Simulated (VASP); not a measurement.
# GaSb (F-43m) in VASP: single point with LDA

Aim: the single point of GaSb with LDA.

All numbers are computed with VASP 6.6.1; they aren't measurements. Logs are shortened: lines on timing, memory, paths and dates and some standing lists are left out, and cuts for length are marked.

## Step 1: The cell of the first run

The structure is cubic, space group F-43m (No. 216). Conventional cell: a = 6.049 Å, b = 6.049 Å, c = 6.049 Å, α = 90.00°, β = 90.00°, γ = 90.00°. Ga (site symmetry -43m) has 4 Sb at 2.62 Å within 3.5 Å. Sb (site symmetry -43m) has 4 Ga at 2.62 Å within 3.5 Å.

## Step 2: Single point, LDA

POSCAR

```
GaSb
1.0
    0.0000000000      3.0244648465      3.0244648465
    3.0244648465      0.0000000000      3.0244648465
    3.0244648465      3.0244648465      0.0000000000
Ga Sb
1 1
Direct
    0.0000000000      0.0000000000      0.0000000000
    0.2500000000      0.2500000000      0.2500000000
```

INCAR.step1

```
SYSTEM = GaSb
  ALGO = Normal
  EDIFF = 1E-6
  ENCUT = 400
  GGA_COMPAT = .False.
  ISIF = 2
  ISMEAR = 0
  LASPH = .True.
  LCHARG = .True.
  LORBIT = 11
  LREAL = .False.
  LWAVE = .False.
  NBANDS = 16
  NEDOS = 2001
  NELM = 120
  PREC = Accurate
  SIGMA = 0.1
```

KPOINTS.step1

```
k-points
0
Gamma
  12 12 12
  0 0 0
```

INCAR.step2

```
SYSTEM = GaSb
  ALGO = Normal
  EDIFF = 1E-6
  ENCUT = 400
  GGA_COMPAT = .False.
  ICHARG = 11
  ISIF = 2
  ISMEAR = -5
  LASPH = .True.
  LCHARG = .False.
  LORBIT = 10
  LREAL = .False.
  LWAVE = .False.
  NEDOS = 1001
  NELM = 120
  PREC = Accurate
  SIGMA = 0.1
```

KPOINTS.step2

```
k-points
0
Gamma
  18 18 18
  0 0 0
```

Potentials or basis: VASP PAW LDA potentials, release 64 (Ga_d, Sb).

On the command line:

```sh
cat potpaw_LDA.64/Ga_d/POTCAR potpaw_LDA.64/Sb/POTCAR > POTCAR
cp INCAR.step1 INCAR
cp KPOINTS.step1 KPOINTS
mpirun -np 1 vasp_std > vasp.out
cp INCAR.step2 INCAR
cp KPOINTS.step2 KPOINTS
mpirun -np 1 vasp_std > vasp.out
```

OUTCAR:

```text
SYSTEM = GaSb
   EDIFF = 1E-6
   ENCUT = 400
   ICHARG = 11
   ISIF = 2
   ISMEAR = -5
   LASPH = .True.
   LORBIT = 10
   LREAL = .False.
   NELM = 120
   PREC = Accurate

 ion  position               nearest neighbor table
   1  0.000  0.000  0.000-   2 2.62   2 2.62   2 2.62   2 2.62
   2  0.250  0.250  0.250-   1 2.62   1 2.62   1 2.62   1 2.62

  LATTYP: Found a face centered cubic cell.
 ALAT       =     6.0489296930

  Lattice vectors:

 A1 = (   0.0000000000,   3.0244648465,   3.0244648465)
 A2 = (   3.0244648465,   0.0000000000,   3.0244648465)
 A3 = (   3.0244648465,   3.0244648465,   0.0000000000)

Analysis of symmetry for initial positions (statically):
=====================================================================
 Subroutine PRICEL returns:
 Original cell was already a primitive cell.

 Routine SETGRP: Setting up the symmetry group for a
 face centered cubic supercell.

 Subroutine GETGRP returns: Found 24 space group operations
 (whereof 24 operations were pure point group operations)
 out of a pool of 48 trial point group operations.

The static configuration has the point symmetry T_d .

Analysis of symmetry for dynamics (positions and initial velocities):
=====================================================================
 Subroutine PRICEL returns:
 Original cell was already a primitive cell.

 Routine SETGRP: Setting up the symmetry group for a
 face centered cubic supercell.

 Subroutine GETGRP returns: Found 24 space group operations
 (whereof 24 operations were pure point group operations)
 out of a pool of 48 trial point group operations.

The dynamic configuration has the point symmetry T_d .

 Subroutine INISYM returns: Found 24 space group operations
 (whereof 24 operations are pure point group operations),
 and found     1 'primitive' translations

----------------------------------------------------------------------------------------

                                     Primitive cell

  volume of cell :      55.3319

  direct lattice vectors                    reciprocal lattice vectors
     0.000000000  3.024464846  3.024464846    -0.165318503  0.165318503  0.165318503
     3.024464846  0.000000000  3.024464846     0.165318503 -0.165318503  0.165318503
     3.024464846  3.024464846  0.000000000     0.165318503  0.165318503 -0.165318503

  length of vectors
     4.277239205  4.277239205  4.277239205     0.286340046  0.286340046  0.286340046

  position of ions in fractional coordinates (direct lattice)
     0.000000000  0.000000000  0.000000000
     0.250000000  0.250000000  0.250000000

  ion indices of the primitive-cell ions
   primitive index   ion index
                 1           1
                 2           2

----------------------------------------------------------------------------------------

 KPOINTS: k-points

Automatic generation of k-mesh.
 Grid dimensions read from file:
 generate k-points for:   18   18   18

 Generating k-lattice:

  Cartesian coordinates                     Fractional coordinates (reciprocal lattice)
    -0.009184361  0.009184361  0.009184361     0.055555556  0.000000000  0.000000000
     0.009184361 -0.009184361  0.009184361     0.000000000  0.055555556  0.000000000
     0.009184361  0.009184361 -0.009184361     0.000000000  0.000000000  0.055555556

  Length of vectors
     0.015907780  0.015907780  0.015907780

  Shift w.r.t. Gamma in fractional coordinates (k-lattice)
     0.000000000  0.000000000  0.000000000

 TETIRR: Found    806 inequivalent tetrahedra from    34992

 Subroutine IBZKPT returns following result:
 ===========================================

 Found    195 irreducible k-points:

 Following reciprocal coordinates:
            Coordinates               Weight
  0.000000  0.000000  0.000000      1.000000
  0.055556  0.000000  0.000000      8.000000
  0.111111  0.000000  0.000000      8.000000
  0.166667  0.000000  0.000000      8.000000
  0.222222  0.000000  0.000000      8.000000
  0.277778  0.000000  0.000000      8.000000
[... 16 lines left out ...]
 -0.277778  0.055556  0.000000     24.000000
 -0.222222  0.055556  0.000000     24.000000
 [... further k-points ...]
   k-points           NKPTS =    195   k-points in BZ     NKDIM =    195   number of bands    NBANDS=     13
   number of dos      NEDOS =   1001   number of ions     NIONS =      2
   total plane-waves  NPLWV =  21952
   dimension x,y,z NGX =    28 NGY =   28 NGZ =   28
   dimension x,y,z NGXF=    56 NGYF=   56 NGZF=   56
   ions per type =               1   1
   NGX,Y,Z   is equivalent  to a cutoff of  10.88, 10.88, 10.88 a.u.
   NGXF,Y,Z  is equivalent  to a cutoff of  21.77, 21.77, 21.77 a.u.
 SYSTEM =  GaSb
   PREC   = accura    normal or accurate (medium, high low for compatibility)
   ISTART =      0    job   : 0-new  1-cont  2-samecut
   ICHARG =     11    charge: 1-file 2-atom 10-const
   ISPIN  =      1    spin polarized calculation?
   LNONCOLLINEAR =      F non collinear calculations
   LSORBIT =      F    spin-orbit coupling
   LASPH  =      T    aspherical Exc in radial PAW
   ENCUT  =  400.0 eV  29.40 Ry    5.42 a.u.   6.98  6.98  6.98*2*pi/ulx,y,z
   NELM   =    120;   NELMIN=  2; NELMDL=  0     # of ELM steps
   EDIFF  = 0.1E-05   stopping-criterion for ELM
   LREAL  =      F    real-space projection
   EDIFFG = 0.1E-04   stopping-criterion for IOM
   NSW    =      0    number of steps for IOM
   IBRION =     -1    ionic relax: 0-MD 1-quasi-New 2-CG
   NFREE  =      0    steps in history (QN), initial steepest desc. (CG)
   ISIF   =      2    stress and relaxation
   ISYM   =      2    0-nonsym 1-usesym 2-fastsym
   POTIM  = 0.5000    time-step for ionic-motion
   TEBEG  =    0.0;   TEEND  =   0.0 temperature during run
   PSTRESS=    0.0 pullay stress
   NELECT =      18.0000    total number of electrons
   NUPDOWN=      -1.0000    fix difference up-down
   EMIN   =  10.00;   EMAX   =-10.00  energy-range for DOS
   EFERMI =   0.00;   METHOD = LEGACY
   ISMEAR =    -5;   SIGMA  =   0.10  broadening in eV -4-tet -1-fermi 0-gaus
   EFERMI_NEDOS =   21; number of points for ismear=-14 and -15
   IALGO  =     38    algorithm
   IMIX   =      4    mixing-type and parameters
     AMIX     =   0.40;   BMIX     =  1.00
     AMIX_MAG =   1.60;   BMIX_MAG =  1.00
  volume/ion in A,a.u.               =      27.67       186.70
  Fermi-wavevector in a.u.,A,eV,Ry     =   1.125919  2.127678 17.248017  1.267693
  Thomas-Fermi vector in A             =   2.262598
   LORBIT       =     10    0 simple, 1 ext, 2 COOP (PROOUT), +10 PAW based schemes
   GGA     = CA    functional components
   LHFCALC =     F    Hartree Fock is set to
   AEXX    =    0.0000 exact exchange contribution
   IVDW    =     0    specifies the selected vdW correction
   LEPSILON=     F    determine dielectric tensor
   LRPA    =     F    only Hartree local field effects (RPA)
 non-spin polarized calculation
 Fermi weights with tetrahedron method with Bloechl corrections
  energy-cutoff  :      400.00
  volume of cell :       55.33
 maximum number of plane-waves:      1019

 number of electron      17.9999999 magnetization

 Free energy of the ion-electron system (eV)
  ---------------------------------------------------
  ext. energy  EPLUGINS =         0.00000000
  ---------------------------------------------------
  free energy    TOTEN  =        -8.67520715 eV

  energy without entropy =       -8.67520715  energy(sigma->0) =       -8.67520715

 E-fermi :   5.0599     XC(G=0):  -9.5442

 val. band max:        5.0341305840   @ k =   0.0000   0.0000   0.0000
 cond. band min:       5.1549330457   @ k =   0.0000   0.0000   0.0000
 fundamental gap:      0.1208024617
 Fermi energy:         5.0598514111

 k-point     1 :       0.0000    0.0000    0.0000
  band No.  band energies     occupation
      1     -10.1773      2.00000
      2     -10.1773      2.00000
      3     -10.1773      2.00000
      4     -10.1215      2.00000
      5     -10.1215      2.00000
      6      -6.7228      2.00000
      7       5.0341      2.00000
      8       5.0341      2.00000
      9       5.0341      2.00000
     10       5.1549      0.00000
     11       7.7767      0.00000
     12       7.7767      0.00000
     13       7.7767      0.00000

 k-point     2 :       0.0556    0.0000    0.0000
  band No.  band energies     occupation
      1     -10.1783      2.00000
      2     -10.1769      2.00000
      3     -10.1769      2.00000
      4     -10.1215      2.00000
      5     -10.1215      2.00000
      6      -6.6896      2.00000
      7       4.1998      2.00000
      8       4.9728      2.00000
      9       4.9728      2.00000
     10       5.7822      0.00000
     11       7.8592      0.00000
     12       7.8592      0.00000
     13       7.8838      0.00000

 k-point     3 :       0.1111    0.0000    0.0000
  band No.  band energies     occupation
      1     -10.1812      2.00000
      2     -10.1757      2.00000
      3     -10.1757      2.00000
      4     -10.1218      2.00000
      5     -10.1218      2.00000
      6      -6.5909      2.00000
      7       3.2389      2.00000
      8       4.8143      2.00000
      9       4.8143      2.00000
     10       6.0806      0.00000
     11       8.0724      0.00000
     12       8.0724      0.00000
     13       8.3009      0.00000
[... 305 lines left out ...]
 k-point    23 :      -0.2778    0.0556    0.0000
  band No.  band energies     occupation
      1     -10.1986      2.00000
      2     -10.1692      2.00000
      3     -10.1682      2.00000
      4     -10.1228      2.00000
      5     -10.1216      2.00000
      6      -5.8164      2.00000
      7       0.2035      2.00000
      8       3.6742      2.00000
      9       4.2562      2.00000
     10       6.0070      0.00000
     11       8.6502      0.00000
     12       8.8636      0.00000
     13      10.8168      0.00000

 k-point    24 :      -0.2222    0.0556    0.0000
  band No.  band energies     occupation
      1     -10.1934      2.00000
      2     -10.1713      2.00000
      3     -10.1701      2.00000
      4     -10.1228      2.00000
      5     -10.1216      2.00000
      6      -6.0968      2.00000
      7       1.0268      2.00000
      8       3.8512      2.00000
      9       4.4656      2.00000
     10       6.1522      0.00000
     11       8.4870      0.00000
     12       8.7495      0.00000
     13      10.0981      0.00000

 [... further k-points ...]

------------------------ aborting loop because EDIFF is reached ----------------------------------------

  FORCE on cell =-STRESS in cart. coord.  units (eV):
  Direction    XX          YY          ZZ          XY          YZ          ZX
  --------------------------------------------------------------------------------------
  -------------------------------------------------------------------------------------
  Total        0.0194630      0.0194630      0.0194630     -0.0000000      0.0000000      0.0000000
  in kB        0.5635655      0.5635655      0.5635655     -0.0000000      0.0000000      0.0000000
  external PRESSURE =       0.5635655 kB  Pullay stress =       0.0000000 kB

 VOLUME and BASIS-vectors are now :
 -----------------------------------------------------------------------------
  energy-cutoff  :      400.00
  volume of cell :       55.33
      direct lattice vectors                 reciprocal lattice vectors
     0.000000000  3.024464846  3.024464846    -0.165318503  0.165318503  0.165318503
     3.024464846  0.000000000  3.024464846     0.165318503 -0.165318503  0.165318503
     3.024464846  3.024464846  0.000000000     0.165318503  0.165318503 -0.165318503

 POSITION                                       TOTAL-FORCE (eV/Angst)
 -----------------------------------------------------------------------------------
      0.00000      0.00000      0.00000        -0.000000     -0.000000     -0.000000
      1.51223      1.51223      1.51223         0.000000      0.000000      0.000000
 -----------------------------------------------------------------------------------
    total drift:                                0.000001      0.000001      0.000001

  FREE ENERGIE OF THE ION-ELECTRON SYSTEM (eV)
  ---------------------------------------------------
  free  energy   TOTEN  =        -8.6752071451 eV

  energy  without entropy=       -8.6752071451  energy(sigma->0) =       -8.67520715

 total charge

# of ion       s       p       d       tot
------------------------------------------
    1        0.921   0.800   9.966  11.687
    2        1.136   1.364   0.032   2.531
--------------------------------------------------
tot          2.057   2.164   9.998  14.218
```

Run time: 90 s. Hardware: 1 thread of Intel Xeon 8481C, shared host; peak memory 0.22 GiB.

Results:

* Valence electrons inside the program's atomic spheres: Ga 11.69; Sb 2.53

Caveat: spin-orbit coupling is left out, which moves the levels of the heavy elements.
